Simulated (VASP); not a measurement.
# Al2Ni in VASP: single point with PBE

Aim: the single point of Al2Ni with PBE.

Everything below comes from runs of VASP 6.6.1. Logs are shortened: lines on timing, memory, paths and dates and some standing lists are left out, and cuts for length are marked.

## 1. The cell of the first run

The cell holds a slab with vacuum, 3 atoms: a = 3.222 Å, b = 3.174 Å, c = 12.321 Å, α = 80.45°, β = 82.78°, γ = 60.14°.

## 2. Single point, PBE

POSCAR

```
Al2Ni
1.0
    2.7814600000      1.6262960000     -0.0031180000
    2.7531460000     -1.5778260000     -0.0689230000
    1.9179100000     -0.2347560000    -12.1688460000
Ni Al
1 2
Direct
    0.0240090000      0.9722420000      0.9928110000
    0.6291770000      0.6526670000      0.1002560000
    0.3560390000      0.3595930000      0.9227980000
```

INCAR.step1

```
  PREC = Accurate
  ENCUT = 520
  EDIFF = 1E-6
  ISMEAR = -1
  SIGMA = 0.1
  LREAL = F
  LASPH = T
  NELM = 120
  ALGO = Normal
  ISIF = 2
  LWAVE = F
  LCHARG = T
  LMAXMIX = 4
  GGA = PE
  NBANDS = 15
  GGA_COMPAT = F
  NEDOS = 2001
  LORBIT = 11
```

KPOINTS.step1

```
Automatic mesh
0
Gamma
  6 7 2
  0.5 0.5 0
```

INCAR.step2

```
  PREC = Accurate
  ENCUT = 520
  EDIFF = 1E-6
  ISMEAR = -5
  SIGMA = 0.1
  LREAL = F
  LASPH = T
  NELM = 120
  ALGO = Normal
  ISIF = 2
  LWAVE = F
  LCHARG = F
  LMAXMIX = 4
  GGA = PE
  LORBIT = 11
  NBANDS = 15
  NEDOS = 1001
  ICHARG = 11
  GGA_COMPAT = F
```

KPOINTS.step2

```
regular mesh
0
Gamma
  9 11 3
```

Potentials or basis: VASP PAW PBE potentials, release 64 (Ni, Al).

Started as:

```bash
$ cat potpaw_PBE.64/Ni/POTCAR potpaw_PBE.64/Al/POTCAR > POTCAR
$ cp INCAR.step1 INCAR
$ cp KPOINTS.step1 KPOINTS
$ mpirun -np 1 vasp_std > vasp.out
$ cp INCAR.step2 INCAR
$ cp KPOINTS.step2 KPOINTS
$ mpirun -np 1 vasp_std > vasp.out
```

OUTCAR:

```text
PREC = Accurate
   ENCUT = 520
   EDIFF = 1E-6
   ISMEAR = -5
   LREAL = F
   LASPH = T
   NELM = 120
   ISIF = 2
   GGA = PE
   LORBIT = 11
   ICHARG = 11

 ion  position               nearest neighbor table
   1  0.024  0.972  0.993-   3 1.98   3 2.03   3 2.09   2 2.19   2 2.19   2 2.41
   2  0.629  0.653  0.100-   1 2.19   1 2.19   1 2.41   3 2.73   3 2.89   3 2.90
   3  0.356  0.360  0.923-   1 1.98   1 2.03   1 2.09   2 2.73   2 2.89   2 2.90

  LATTYP: Found a triclinic cell.
 ALAT       =     3.1739719853
 B/A-ratio  =     1.0151359467
 C/A-ratio  =     3.8446627404
 COS(alpha) =     0.0025743742
 COS(beta)  =     0.0925524060
 COS(gamma) =     0.4979151068

  Lattice vectors:

 A1 = (   2.7531460000,  -1.5778260000,  -0.0689230000)
 A2 = (   2.7814600000,   1.6262960000,  -0.0031180000)
 A3 = (   0.8352360000,  -1.3430700000,  12.0999230000)

Analysis of symmetry for initial positions (statically):
=====================================================================
 Subroutine PRICEL returns:
 Original cell was already a primitive cell.

 Routine SETGRP: Setting up the symmetry group for a
 triclinic supercell.

 Subroutine GETGRP returns: Found  1 space group operations
 (whereof  1 operations were pure point group operations)
 out of a pool of  2 trial point group operations.

The static configuration has the point symmetry C_1 .

Analysis of symmetry for dynamics (positions and initial velocities):
=====================================================================
 Subroutine PRICEL returns:
 Original cell was already a primitive cell.

 Routine SETGRP: Setting up the symmetry group for a
 triclinic supercell.

 Subroutine GETGRP returns: Found  1 space group operations
 (whereof  1 operations were pure point group operations)
 out of a pool of  2 trial point group operations.

The dynamic configuration has the point symmetry C_1 .

 Subroutine INISYM returns: Found  1 space group operations
 (whereof  1 operations are pure point group operations),
 and found     1 'primitive' translations

----------------------------------------------------------------------------------------

                                     Primitive cell

  volume of cell :     107.6227

  direct lattice vectors                    reciprocal lattice vectors
     2.781460000  1.626296000 -0.003118000     0.178253697  0.310068658  0.022112538
     2.753146000 -1.577826000 -0.068923000     0.183891319 -0.314442799  0.035048873
     1.917910000 -0.234756000-12.168846000    -0.001087214  0.001701521 -0.082381240

  length of vectors
     3.222013056  3.173971985 12.321294661     0.358337715  0.365949060  0.082405982

  position of ions in fractional coordinates (direct lattice)
     0.024009000  0.972242000  0.992811000
     0.629177000  0.652667000  0.100256000
     0.356039000  0.359593000  0.922798000

  ion indices of the primitive-cell ions
   primitive index   ion index
                 1           1
                 2           2
                 3           3

----------------------------------------------------------------------------------------

 KPOINTS: regular mesh

Automatic generation of k-mesh.
 Grid dimensions read from file:
 generate k-points for:    9   11    3

 Generating k-lattice:

  Cartesian coordinates                     Fractional coordinates (reciprocal lattice)
     0.019805966  0.034452073  0.002456949     0.111111111  0.000000000  0.000000000
     0.016717393 -0.028585709  0.003186261     0.000000000  0.090909091  0.000000000
    -0.000362405  0.000567174 -0.027460413    -0.000000000 -0.000000000  0.333333333

  Length of vectors
     0.039815302  0.033268096  0.027468661

  Shift w.r.t. Gamma in fractional coordinates (k-lattice)
     0.000000000  0.000000000  0.000000000

 TETIRR: Found    888 inequivalent tetrahedra from     1782

 Subroutine IBZKPT returns following result:
 ===========================================

 Found    149 irreducible k-points:

 Following reciprocal coordinates:
            Coordinates               Weight
  0.000000  0.000000  0.000000      1.000000
  0.111111 -0.000000  0.000000      2.000000
  0.222222  0.000000  0.000000      2.000000
  0.333333 -0.000000  0.000000      2.000000
  0.444444  0.000000  0.000000      2.000000
 -0.000000  0.090909  0.000000      2.000000
[... 16 lines left out ...]
 -0.111111  0.181818  0.000000      2.000000
 -0.000000  0.272727  0.000000      2.000000
 [... further k-points ...]
   k-points           NKPTS =    149   k-points in BZ     NKDIM =    149   number of bands    NBANDS=     15
   number of dos      NEDOS =   1001   number of ions     NIONS =      3
   total plane-waves  NPLWV =  55296
   dimension x,y,z NGX =    24 NGY =   24 NGZ =   96
   dimension x,y,z NGXF=    48 NGYF=   48 NGZF=  192
   ions per type =               1   2
   NGX,Y,Z   is equivalent  to a cutoff of  12.38, 12.57, 12.95 a.u.
   NGXF,Y,Z  is equivalent  to a cutoff of  24.77, 25.14, 25.91 a.u.
 SYSTEM =  unknown system
   PREC   = accura    normal or accurate (medium, high low for compatibility)
   ISTART =      0    job   : 0-new  1-cont  2-samecut
   ICHARG =     11    charge: 1-file 2-atom 10-const
   ISPIN  =      1    spin polarized calculation?
   LNONCOLLINEAR =      F non collinear calculations
   LSORBIT =      F    spin-orbit coupling
   LASPH  =      T    aspherical Exc in radial PAW
   ENCUT  =  520.0 eV  38.22 Ry    6.18 a.u.   5.99  5.90 22.91*2*pi/ulx,y,z
   NELM   =    120;   NELMIN=  2; NELMDL=  0     # of ELM steps
   EDIFF  = 0.1E-05   stopping-criterion for ELM
   LREAL  =      F    real-space projection
   EDIFFG = 0.1E-04   stopping-criterion for IOM
   NSW    =      0    number of steps for IOM
   IBRION =     -1    ionic relax: 0-MD 1-quasi-New 2-CG
   NFREE  =      0    steps in history (QN), initial steepest desc. (CG)
   ISIF   =      2    stress and relaxation
   ISYM   =      2    0-nonsym 1-usesym 2-fastsym
   POTIM  = 0.5000    time-step for ionic-motion
   TEBEG  =    0.0;   TEEND  =   0.0 temperature during run
   PSTRESS=    0.0 pullay stress
   NELECT =      16.0000    total number of electrons
   NUPDOWN=      -1.0000    fix difference up-down
   EMIN   =  10.00;   EMAX   =-10.00  energy-range for DOS
   EFERMI =   0.00;   METHOD = LEGACY
   ISMEAR =    -5;   SIGMA  =   0.10  broadening in eV -4-tet -1-fermi 0-gaus
   EFERMI_NEDOS =   21; number of points for ismear=-14 and -15
   IALGO  =     38    algorithm
   IMIX   =      4    mixing-type and parameters
     AMIX     =   0.40;   BMIX     =  1.00
     AMIX_MAG =   1.60;   BMIX_MAG =  1.00
  volume/ion in A,a.u.               =      35.87       242.09
  Fermi-wavevector in a.u.,A,eV,Ry     =   0.867255  1.638875 10.233370  0.752131
  Thomas-Fermi vector in A             =   1.985763
   LORBIT       =     11    0 simple, 1 ext, 2 COOP (PROOUT), +10 PAW based schemes
   GGA     = PE    functional components
   LHFCALC =     F    Hartree Fock is set to
   AEXX    =    0.0000 exact exchange contribution
   IVDW    =     0    specifies the selected vdW correction
   LEPSILON=     F    determine dielectric tensor
   LRPA    =     F    only Hartree local field effects (RPA)
 non-spin polarized calculation
 Fermi weights with tetrahedron method with Bloechl corrections
  energy-cutoff  :      520.00
  volume of cell :      107.62
 maximum number of plane-waves:      2928

 number of electron      15.9999997 magnetization

 Free energy of the ion-electron system (eV)
  ---------------------------------------------------
  ext. energy  EPLUGINS =         0.00000000
  ---------------------------------------------------
  free energy    TOTEN  =       -10.20355769 eV

  energy without entropy =      -10.20355769  energy(sigma->0) =      -10.20355769

 E-fermi :   1.1404     XC(G=0):  -5.5482

 val. band max:        1.2309519307   @ k =   0.3333   0.2727   0.3333
 cond. band min:       1.0183741950   @ k =  -0.2222   0.2727   0.3333
 fundamental gap:     -0.2125777357
 Fermi energy:         1.1403762601

 k-point     1 :       0.0000    0.0000    0.0000
  band No.  band energies     occupation
      1      -9.3979      2.00000
      2      -4.9503      2.00000
      3      -2.9467      2.00000
      4      -2.8314      2.00000
      5      -2.7623      2.00000
      6      -1.8687      2.00000
      7      -1.7560      2.00000
      8       0.4933      2.00000
      9       3.3376      0.00000
     10       4.4506      0.00000
     11       7.5492      0.00000
     12       7.8382      0.00000
     13       8.2954      0.00000
     14       8.6025      0.00000
     15       9.7128      0.00000

 k-point     2 :       0.1111   -0.0000    0.0000
  band No.  band energies     occupation
      1      -9.1538      2.00000
      2      -4.7841      2.00000
      3      -2.9293      2.00000
      4      -2.8367      2.00000
      5      -2.6740      2.00000
      6      -1.8597      2.00000
      7      -1.7595      2.00000
      8       0.6261      2.00000
      9       3.5612      0.00000
     10       4.6769      0.00000
     11       5.9035      0.00000
     12       7.3014      0.00000
     13       7.7246      0.00000
     14       8.5308      0.00000
     15       9.4020      0.00000

 k-point     3 :       0.2222    0.0000    0.0000
  band No.  band energies     occupation
      1      -8.4333      2.00000
      2      -4.3390      2.00000
      3      -3.1616      2.00000
      4      -2.5954      2.00000
      5      -2.4526      2.00000
      6      -1.8127      2.00000
      7      -1.6915      2.00000
      8       1.0312      1.78114
      9       2.9976      0.00000
     10       4.2115      0.00000
     11       5.3579      0.00000
     12       5.8124      0.00000
     13       6.8655      0.00000
     14       8.4028      0.00000
     15       8.9219      0.00000

 k-point     4 :       0.3333   -0.0000    0.0000
  band No.  band energies     occupation
      1      -7.2804      2.00000
      2      -3.8715      2.00000
      3      -3.4859      2.00000
      4      -2.3282      2.00000
      5      -2.2435      2.00000
      6      -1.7026      2.00000
      7      -1.3307      2.00000
      8       0.5145      2.13905
      9       1.7000      0.00000
     10       4.0166      0.00000
     11       4.6246      0.00000
     12       5.7280      0.00000
     13       6.4867      0.00000
     14       7.7278      0.00000
     15       8.4508      0.00000
[... 307 lines left out ...]
 k-point    22 :      -0.2222    0.1818   -0.0000
  band No.  band energies     occupation
      1      -7.0489      2.00000
      2      -3.7343      2.00000
      3      -3.4799      2.00000
      4      -2.3815      2.00000
      5      -2.2594      2.00000
      6      -1.6630      2.00000
      7      -1.0665      2.00000
      8       0.9276      1.94568
      9       1.9382     -0.03850
     10       2.2824      0.00000
     11       4.6599      0.00000
     12       5.7262      0.00000
     13       6.4912      0.00000
     14       6.8021      0.00000
     15       8.3010      0.00000

 k-point    23 :      -0.1111    0.1818    0.0000
  band No.  band energies     occupation
      1      -8.1087      2.00000
      2      -4.1361      2.00000
      3      -3.2511      2.00000
      4      -2.5341      2.00000
      5      -2.3786      2.00000
      6      -1.8588      2.00000
      7      -1.5292      2.00000
      8       1.2551      0.60561
      9       2.9635      0.00000
     10       3.8033      0.00000
     11       4.5725      0.00000
     12       5.6995      0.00000
     13       6.9548      0.00000
     14       7.6784      0.00000
     15       8.8392      0.00000

 k-point    24 :      -0.0000    0.2727    0.0000
  band No.  band energies     occupation
      1      -7.9279      2.00000
      2      -4.0465      2.00000
      3      -3.3021      2.00000
      4      -2.4257      2.00000
      5      -2.3824      2.00000
      6      -1.8506      2.00000
      7      -1.5056      2.00000
      8       1.3738      0.28196
      9       2.0918      0.00000
     10       4.5497      0.00000
     11       4.7824      0.00000
     12       5.8838      0.00000
     13       6.1480      0.00000
     14       8.3241      0.00000
     15       8.5949      0.00000

 [... further k-points ...]
[... 5 lines left out ...]
  --------------------------------------------------------------------------------------
  -------------------------------------------------------------------------------------
  Total       12.1393560     11.2854118      7.4311782     -0.1680163     -0.0310060      0.6389441
  in kB      180.7184143    168.0057598    110.6278401     -2.5012563     -0.4615861      9.5119512
  external PRESSURE =     153.1173381 kB  Pullay stress =       0.0000000 kB

 VOLUME and BASIS-vectors are now :
 -----------------------------------------------------------------------------
  energy-cutoff  :      520.00
  volume of cell :      107.62
      direct lattice vectors                 reciprocal lattice vectors
     2.781460000  1.626296000 -0.003118000     0.178253697  0.310068658  0.022112538
     2.753146000 -1.577826000 -0.068923000     0.183891319 -0.314442799  0.035048873
     1.917910000 -0.234756000-12.168846000    -0.001087214  0.001701521 -0.082381240

 POSITION                                       TOTAL-FORCE (eV/Angst)
 -----------------------------------------------------------------------------------
      4.64763     -1.72805    -12.14845         0.386365     -1.894971     -2.750173
      3.73920     -0.03010     -1.26695        -0.523753      0.853797     -2.364296
      3.75016     -0.20498    -11.25528         0.137387      1.041174      5.114469
 -----------------------------------------------------------------------------------
    total drift:                               -0.000622     -0.001948      0.002324

  FREE ENERGIE OF THE ION-ELECTRON SYSTEM (eV)
  ---------------------------------------------------
  free  energy   TOTEN  =       -10.2035576938 eV

  energy  without entropy=      -10.2035576938  energy(sigma->0) =      -10.20355769

 total charge

# of ion       s       p       d       tot
------------------------------------------
    1        0.744   0.685   8.702  10.131
    2        0.469   0.347   0.000   0.815
    3        0.515   0.430   0.000   0.946
--------------------------------------------------
tot          1.728   1.462   8.702  11.892
```

It took 3.5 min on 1 thread of Intel Xeon 8481C, shared host; peak memory 0.38 GiB.

What came out:

- Valence electrons inside the program's atomic spheres: Ni 10.13; Al 0.81, 0.95

Caveat: there is no dipole correction, which matters where the two faces differ. Spin polarisation is off, so any magnetic state and its effect on volume and gap are missing.
